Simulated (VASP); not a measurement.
# Si12CN14 (a cell with a defect) in VASP: single point with PBEsol

Aim: the single point of Si12CN14 (a cell with a defect) with PBEsol.

All numbers are computed with VASP 6.6.1; they aren't measurements. Logs are shortened: lines on timing, memory, paths and dates and some standing lists are left out, and cuts for length are marked.

### 1 The cell of the first run

The cell holds a defect, 27 atoms: a = 7.625 Å, b = 7.625 Å, c = 5.821 Å, α = 90.00°, β = 90.00°, γ = 120.00°.

### 2 Single point, PBEsol

INCAR reads:

```
SYSTEM = Si12CN14
PREC = Accurate
ENCUT = 520
EDIFF = 1E-6
ISMEAR = -1
SIGMA = 0.05
LREAL = .False.
LASPH = .True.
NELM = 120
ALGO = Normal
ISIF = 2
LWAVE = .False.
LCHARG = .False.
GGA = PS
NELECT = 123.0
NBANDS = 80
GGA_COMPAT = .False.
```

KPOINTS reads:

```
Automatic mesh
0
Gamma
  2 2 2
  0.5 0.5 0.5
```

POSCAR reads:

```
Si12CN14
1.0
    7.6247150000      0.0000000000      0.0000000000
   -3.8123570000      6.6031970000      0.0000000000
    0.0000000000      0.0000000000      5.8208660000
Si N C
12 14 1
Direct
    0.1803890000      0.7569000000      0.1146190000
    0.1800470000      0.7810500000      0.6431170000
    0.2301260000      0.3955050000      0.1406680000
    0.2265860000      0.4004110000      0.6165220000
    0.5821490000      0.8366360000      0.1288130000
    0.5823220000      0.8238890000      0.6254040000
    0.8253280000      0.2044040000      0.3617780000
    0.8450600000      0.2464500000      0.8978860000
    0.7705080000      0.5998150000      0.3621730000
    0.7692910000      0.5829340000      0.8717490000
    0.4066090000      0.1654650000      0.3751020000
    0.4116640000      0.1713220000      0.8619250000
    0.3326050000      0.6751300000      0.1292510000
    0.6644920000      0.3389860000      0.3748660000
    0.6512520000      0.3232490000      0.8600980000
    0.3407160000      0.0296210000      0.1113660000
    0.3139980000      0.0185030000      0.6179300000
    0.9482760000      0.2976070000      0.1067060000
    0.9361140000      0.2730390000      0.6203450000
    0.6890040000      0.6778240000      0.1203650000
    0.6727190000      0.9783950000      0.3731080000
    0.6734330000      0.9829930000      0.8728520000
    0.0355650000      0.6996900000      0.3761110000
    0.0391320000      0.7058820000      0.8895820000
    0.3087590000      0.3378870000      0.3855910000
    0.2719760000      0.3092540000      0.8850860000
    0.6998760000      0.6742620000      0.6261810000
```

Potentials or basis: VASP PAW PBE potentials, release 64 (Si, N, C).

Run with:

```
$ cat potpaw_PBE.64/Si/POTCAR potpaw_PBE.64/N/POTCAR potpaw_PBE.64/C/POTCAR > POTCAR
$ mpirun -np 1 vasp_std > vasp.out
```

OUTCAR:

```text
SYSTEM = Si12CN14
   PREC = Accurate
   ENCUT = 520
   EDIFF = 1E-6
   ISMEAR = -1
   LREAL = .False.
   LASPH = .True.
   NELM = 120
   ISIF = 2
   GGA = PS
   NELECT = 123.0

 ion  position               nearest neighbor table
   1  0.180  0.757  0.115-  13 1.57  24 1.62  23 1.80  16 1.81   2 2.75   5 2.81   3 2.97  10 3.07
                             2 3.08   9 3.09  11 3.10  12 3.11
   2  0.180  0.781  0.643-  17 1.58  24 1.71  23 1.82   1 2.75  12 2.89   6 2.92  11 2.99  10 3.02
                             1 3.08   4 3.10
   3  0.230  0.396  0.141-  25 1.69  26 1.72  13 1.87  18 1.90   4 2.77   8 2.93   1 2.97   7 2.97
                            11 3.02   4 3.05   5 3.08  12 3.14
   4  0.227  0.400  0.617-  25 1.65  26 1.81  19 1.92   3 2.77   6 3.00   8 3.02   7 3.04   3 3.05
                            11 3.09  12 3.09   2 3.10
   5  0.582  0.837  0.129-  13 1.67  21 1.71  20 1.77  22 1.78   1 2.81   7 2.82   6 2.89   6 2.93
                             8 3.05   3 3.08   9 3.12
   6  0.582  0.824  0.625-  27 1.77  22 1.78  21 1.79   5 2.89   2 2.92   5 2.93   7 2.97   4 3.00
                             9 3.13
   7  0.825  0.204  0.362-  21 1.52  19 1.68  18 1.71  14 1.95   8 2.71   5 2.82   3 2.97   6 2.97
                             4 3.04  11 3.06   8 3.13
   8  0.845  0.246  0.898-  18 1.39  19 1.73  22 1.77  15 1.85   7 2.71  10 2.90   3 2.93   4 3.02
                             5 3.05  12 3.07   7 3.13
   9  0.771  0.600  0.362-  14 1.73  20 1.76  23 1.77  27 1.81  10 2.86  10 2.97  11 3.08   1 3.09
[... 8 lines left out ...]
  14  0.664  0.339  0.375-   9 1.73  11 1.74   7 1.95
  15  0.651  0.323  0.860-  12 1.60  10 1.72   8 1.85
  16  0.341  0.030  0.111-  12 1.73  11 1.78   1 1.81
  17  0.314  0.019  0.618-   2 1.58  11 1.72  12 1.75
  18  0.948  0.298  0.107-   8 1.39   7 1.71   3 1.90
  19  0.936  0.273  0.620-   7 1.68   8 1.73   4 1.92
  20  0.689  0.678  0.120-   9 1.76   5 1.77  10 1.85
  21  0.673  0.978  0.373-   7 1.52   5 1.71   6 1.79
  22  0.673  0.983  0.873-   8 1.77   5 1.78   6 1.78
  23  0.036  0.700  0.376-   9 1.77   1 1.80   2 1.82
  24  0.039  0.706  0.890-   1 1.62   2 1.71  10 1.79
  25  0.309  0.338  0.386-   4 1.65   3 1.69  11 1.81
  26  0.272  0.309  0.885-   3 1.72   4 1.81  12 1.84
  27  0.700  0.674  0.626-   6 1.77  10 1.78   9 1.81

  LATTYP: Found a hexagonal cell.
 ALAT       =     7.6247150000
 C/A-ratio  =     0.7634207967

  Lattice vectors:

 A1 = (   7.6247150000,   0.0000000000,   0.0000000000)
 A2 = (  -3.8123570000,   6.6031970000,   0.0000000000)
 A3 = (   0.0000000000,   0.0000000000,   5.8208660000)

Analysis of symmetry for initial positions (statically):
=====================================================================
 Subroutine PRICEL returns:
 Original cell was already a primitive cell.

 Routine SETGRP: Setting up the symmetry group for a
 hexagonal supercell.

 Subroutine GETGRP returns: Found  1 space group operations
 (whereof  1 operations were pure point group operations)
 out of a pool of 24 trial point group operations.

The static configuration has the point symmetry C_1 .

Analysis of symmetry for dynamics (positions and initial velocities):
=====================================================================
 Subroutine PRICEL returns:
 Original cell was already a primitive cell.

 Routine SETGRP: Setting up the symmetry group for a
 hexagonal supercell.

 Subroutine GETGRP returns: Found  1 space group operations
 (whereof  1 operations were pure point group operations)
 out of a pool of 24 trial point group operations.

The dynamic configuration has the point symmetry C_1 .

 Subroutine INISYM returns: Found  1 space group operations
 (whereof  1 operations are pure point group operations),
 and found     1 'primitive' translations

----------------------------------------------------------------------------------------

                                     Primitive cell

  volume of cell :     293.0660

  direct lattice vectors                    reciprocal lattice vectors
     7.624715000  0.000000000  0.000000000     0.131152443  0.075720887  0.000000000
    -3.812357000  6.603197000  0.000000000     0.000000000  0.151441794  0.000000000
     0.000000000  0.000000000  5.820866000     0.000000000  0.000000000  0.171795743

  length of vectors
     7.624715000  7.624714848  5.820866000     0.151441791  0.151441794  0.171795743

  position of ions in fractional coordinates (direct lattice)
     0.180389000  0.756900000  0.114619000
     0.180047000  0.781050000  0.643117000
     0.230126000  0.395505000  0.140668000
     0.226586000  0.400411000  0.616522000
     0.582149000  0.836636000  0.128813000
     0.582322000  0.823889000  0.625404000
[... 19 lines left out ...]
     0.271976000  0.309254000  0.885086000
     0.699876000  0.674262000  0.626181000

  ion indices of the primitive-cell ions
   primitive index   ion index
                 1           1
                 2           2
                 3           3
                 4           4
                 5           5
                 6           6
[... 19 lines left out ...]
                26          26
                27          27

----------------------------------------------------------------------------------------

 KPOINTS: Automatic mesh

Automatic generation of k-mesh.
 Grid dimensions read from file:
 generate k-points for:    2    2    2

 Generating k-lattice:

  Cartesian coordinates                     Fractional coordinates (reciprocal lattice)
     0.065576222  0.037860444  0.000000000     0.500000000  0.000000000  0.000000000
     0.000000000  0.075720897  0.000000000     0.000000000  0.500000000  0.000000000
     0.000000000  0.000000000  0.085897872     0.000000000  0.000000000  0.500000000

  Length of vectors
     0.075720896  0.075720897  0.085897872

  Shift w.r.t. Gamma in fractional coordinates (k-lattice)
     0.500000000  0.500000000  0.500000000

 Subroutine IBZKPT returns following result:
 ===========================================

 Found     12 irreducible k-points:

 Following reciprocal coordinates:
            Coordinates               Weight
  0.250000  0.250000  0.250000      2.000000
 -0.250000  0.500000  0.250000      2.000000
  0.500000  0.250000  0.250000      2.000000
 -0.250000 -0.250000  0.250000      2.000000
  0.250000  0.500000  0.250000      2.000000
  0.500000 -0.250000  0.250000      2.000000
 -0.250000  0.250000  0.250000      2.000000
 -0.250000  0.000000  0.250000      2.000000
  0.000000 -0.250000  0.250000      2.000000
  0.250000 -0.250000  0.250000      2.000000
  0.250000 -0.000000  0.250000      2.000000
  0.000000  0.250000  0.250000      2.000000
   k-points           NKPTS =     12   k-points in BZ     NKDIM =     12   number of bands    NBANDS=     80
   number of dos      NEDOS =    301   number of ions     NIONS =     27
   total plane-waves  NPLWV = 172800
   dimension x,y,z NGX =    60 NGY =   60 NGZ =   48
   dimension x,y,z NGXF=   120 NGYF=  120 NGZF=   96
   ions per type =              12  14   1
   NGX,Y,Z   is equivalent  to a cutoff of  13.08, 13.08, 13.71 a.u.
   NGXF,Y,Z  is equivalent  to a cutoff of  26.16, 26.16, 27.42 a.u.
 SYSTEM =  Si12CN14
   PREC   = accura    normal or accurate (medium, high low for compatibility)
   ISTART =      0    job   : 0-new  1-cont  2-samecut
   ICHARG =      2    charge: 1-file 2-atom 10-const
   ISPIN  =      1    spin polarized calculation?
   LNONCOLLINEAR =      F non collinear calculations
   LSORBIT =      F    spin-orbit coupling
   LASPH  =      T    aspherical Exc in radial PAW
   ENCUT  =  520.0 eV  38.22 Ry    6.18 a.u.  14.18 14.18 10.82*2*pi/ulx,y,z
   NELM   =    120;   NELMIN=  2; NELMDL= -5     # of ELM steps
   EDIFF  = 0.1E-05   stopping-criterion for ELM
   LREAL  =      F    real-space projection
[... 7 lines left out ...]
   TEBEG  =    0.0;   TEEND  =   0.0 temperature during run
   PSTRESS=    0.0 pullay stress
   NELECT =     123.0000    total number of electrons
   NUPDOWN=      -1.0000    fix difference up-down
   EMIN   =  10.00;   EMAX   =-10.00  energy-range for DOS
   EFERMI =   0.00;   METHOD = LEGACY
   ISMEAR =    -1;   SIGMA  =   0.05  broadening in eV -4-tet -1-fermi 0-gaus
   EFERMI_NEDOS =   21; number of points for ismear=-14 and -15
   IALGO  =     38    algorithm
   IMIX   =      4    mixing-type and parameters
     AMIX     =   0.40;   BMIX     =  1.00
     AMIX_MAG =   1.60;   BMIX_MAG =  1.00
  volume/ion in A,a.u.               =      10.85        73.25
  Fermi-wavevector in a.u.,A,eV,Ry     =   1.225711  2.316258 20.440946  1.502367
  Thomas-Fermi vector in A             =   2.360739
   LORBIT       =      0    0 simple, 1 ext, 2 COOP (PROOUT), +10 PAW based schemes
   GGA     = PS    functional components
   LHFCALC =     F    Hartree Fock is set to
   AEXX    =    0.0000 exact exchange contribution
   IVDW    =     0    specifies the selected vdW correction
   LEPSILON=     F    determine dielectric tensor
   LRPA    =     F    only Hartree local field effects (RPA)
 non-spin polarized calculation
  energy-cutoff  :      520.00
  volume of cell :      293.07
 maximum number of plane-waves:      7906
 NGX is ok and might be reduce to    60
   NGX = 29   NGY = 29   NGZ = 21

 number of electron     123.0000000 magnetization

 Free energy of the ion-electron system (eV)
  ---------------------------------------------------
  ext. energy  EPLUGINS =         0.00000000
  ---------------------------------------------------
  free energy    TOTEN  =      -208.94799171 eV

  energy without entropy =     -208.88702037  energy(sigma->0) =     -208.91750604

 E-fermi :   8.9392     XC(G=0): -10.9356

 val. band max:        8.9360310754   @ k =   0.5000  -0.2500   0.2500
 cond. band min:       8.9633222870   @ k =   0.0000  -0.2500   0.2500
 fundamental gap:      0.0272912115
 Fermi energy:         8.9391765027

 k-point     1 :       0.2500    0.2500    0.2500
  band No.  band energies     occupation
      1     -11.7544      2.00000
      2     -11.3852      2.00000
      3     -10.7561      2.00000
      4     -10.4986      2.00000
      5     -10.0244      2.00000
      6      -9.7836      2.00000
[... 901 lines left out ...]
     72      12.1779      0.00000
     73      12.3483      0.00000
 [bands above 73 left out]

------------------------ aborting loop because EDIFF is reached ----------------------------------------

  FORCE on cell =-STRESS in cart. coord.  units (eV):
  Direction    XX          YY          ZZ          XY          YZ          ZX
  --------------------------------------------------------------------------------------
  -------------------------------------------------------------------------------------
  Total       16.3172537     37.0596631     34.7075049      5.2730257      3.7082825     10.4842285
  in kB       89.2056121    202.6033298    189.7441983     28.8273687     20.2729953     57.3167545
  external PRESSURE =     160.5177134 kB  Pullay stress =       0.0000000 kB

 VOLUME and BASIS-vectors are now :
 -----------------------------------------------------------------------------
  energy-cutoff  :      520.00
  volume of cell :      293.07
      direct lattice vectors                 reciprocal lattice vectors
     7.624715000  0.000000000  0.000000000     0.131152443  0.075720887  0.000000000
    -3.812357000  6.603197000  0.000000000     0.000000000  0.151441794  0.000000000
     0.000000000  0.000000000  5.820866000     0.000000000  0.000000000  0.171795743

 POSITION                                       TOTAL-FORCE (eV/Angst)
 -----------------------------------------------------------------------------------
     -1.51016      4.99796      0.66718        -4.097552      3.846058      4.511411
     -1.60483      5.15743      3.74350         0.948824     -5.765496     -2.859984
      0.24684      2.61160      0.81881        -0.762931      1.839317     -2.136873
      0.20114      2.64399      3.58869        -2.706196      1.110689      3.503626
      1.24917      5.52447      0.74980         3.170289      0.081342     -2.443350
      1.29908      5.44030      3.64039         0.429268      0.476709      1.378486
[... 19 lines left out ...]
      0.89475      2.04207      5.15197         1.271079     -0.355647     -0.763712
      2.76583      4.45228      3.64492        -0.298396      0.085684     -0.619557
 -----------------------------------------------------------------------------------
    total drift:                                0.000056     -0.000575      0.000317

  FREE ENERGIE OF THE ION-ELECTRON SYSTEM (eV)
  ---------------------------------------------------
  free  energy   TOTEN  =      -208.9479917101 eV

  energy  without entropy=     -208.8870203680  energy(sigma->0) =     -208.91750604
```

Wall time 18 min (1 thread of Intel Xeon 8259CL, shared host); peak memory 0.54 GiB.

Results:

- Free energy: -208.9480 eV
- Largest force: 22.267 eV/Å

Forces on the atoms (eV/Å):
```
Si   -4.098   3.846   4.511
Si    0.949  -5.765  -2.860
Si   -0.763   1.839  -2.137
Si   -2.706   1.111   3.504
Si    3.170   0.081  -2.443
Si    0.429   0.477   1.378
Si   -3.324   8.257   2.011
Si  -10.546  -6.996 -18.321
Si   -0.940   0.054   1.379
Si   -3.116   1.841   0.176
Si    0.945   1.529  -1.780
Si   -3.121  -0.812   1.312
N     3.616  -4.745   0.317
N     1.293  -2.155  -0.913
N     4.288   2.725   1.023
N    -0.413  -1.077   1.403
N     0.086   5.785   0.097
N    10.632   5.554  16.227
N     3.870   2.052   0.473
N     1.905  -1.045  -0.250
N    -1.790  -7.112  -0.408
N    -0.817  -0.947   1.632
N     0.850   0.257  -0.438
N    -2.050  -2.071  -2.379
N     0.678  -2.412  -2.133
N     1.271  -0.356  -0.764
C    -0.298   0.086  -0.620
```

Caveat: the k points lie up to 0.54 Å⁻¹ apart, too coarse for converged energies and pressures of a metal; the cell carries a net charge on a neutralising background, which shifts energy and pressure; the cell is charged against a uniform background, so pressure and absolute levels hang on convention; the PAW data sets were made with another functional, which shifts forces and pressure a little; an odd number of electrons without spin polarisation forces a metal; a magnetic or distorted state may lie lower.
